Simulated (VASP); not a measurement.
The system is Hf2N.

```
Hf N
1.0
     5.36940    0.06761   -0.01008
     0.06761    5.34101   -0.02194
    -0.00615   -0.01339    3.27972
Hf N
4 2
Direct
  0.30514 0.31552 0.00229
  0.71498 0.70473 0.99322
  0.79143 0.20864 0.48451
  0.20563 0.80248 0.50196
  0.00258 0.00491 0.98263
  0.50186 0.50260 0.52120
```

Program: VASP 6.6.1. Alike in all runs: task single point; level PBEsol; potentials or basis VASP PAW PBE potentials, release 64 (Hf_pv, N); no spin polarisation; cell as given; cutoff (eV) 520; smearing gaussian 0.1 eV.

**Question.** Order these runs on this cell by their pressure, lowest first.
A. k mesh 2 × 2 × 4
B. k mesh 1 × 1 × 2
C. k mesh 1 × 1 × 1

**Answer.** A (-7.4 GPa), B (-4.5 GPa), C (3.1 GPa).

Caveats: all runs use coarse meshes; the PAW data sets were made with another functional, which shifts forces and pressure a little.

Time and hardware: 3 timed runs behind this (PBEsol single point; inputs of 6 atoms) needed 16 to 56 s of wall time each, on one MPI rank of AMD EPYC 7R43 (Zen 3). The hosts were shared with other jobs, which can slow a run.
